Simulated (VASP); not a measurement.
A run of VASP 6.6.1:

Contents of INCAR:

```
PREC = Accurate
ENCUT = 500
EDIFF = 1E-6
ISMEAR = -1
SIGMA = 0.05
LREAL = F
LASPH = T
NELM = 120
ALGO = Normal
ISIF = 2
LWAVE = F
LCHARG = T
GGA = CA
LELF = T
LVHAR = T
NBANDS = 14
GGA_COMPAT = F
```

File KPOINTS:

```
regular mesh
0
Gamma
  15 15 15
```

File POSCAR:

```
HfB
1.0
    0.0000000000      2.3100000000      2.3100000000
    2.3100000000      0.0000000000      2.3100000000
    2.3100000000      2.3100000000      0.0000000000
Hf B
1 1
Direct
    0.5000000000      0.5000000000      0.5000000000
    0.0000000000      0.0000000000      0.0000000000
```

Potentials or basis: VASP PAW LDA potentials, release 64 (Hf_pv, B).

Run with:

```sh
$ cat potpaw_LDA.64/Hf_pv/POTCAR potpaw_LDA.64/B/POTCAR > POTCAR
$ mpirun -np 1 vasp_std > vasp.out
```

Hardware: 1 thread of Intel Xeon 8481C (shared host).

Problem. Estimate the wall time of this run.

Solution. It took 14 s on 1 thread of Intel Xeon 8481C, with other jobs on the host, peak memory 0.16 GiB. Counts: scf iterations 11, k points 120.
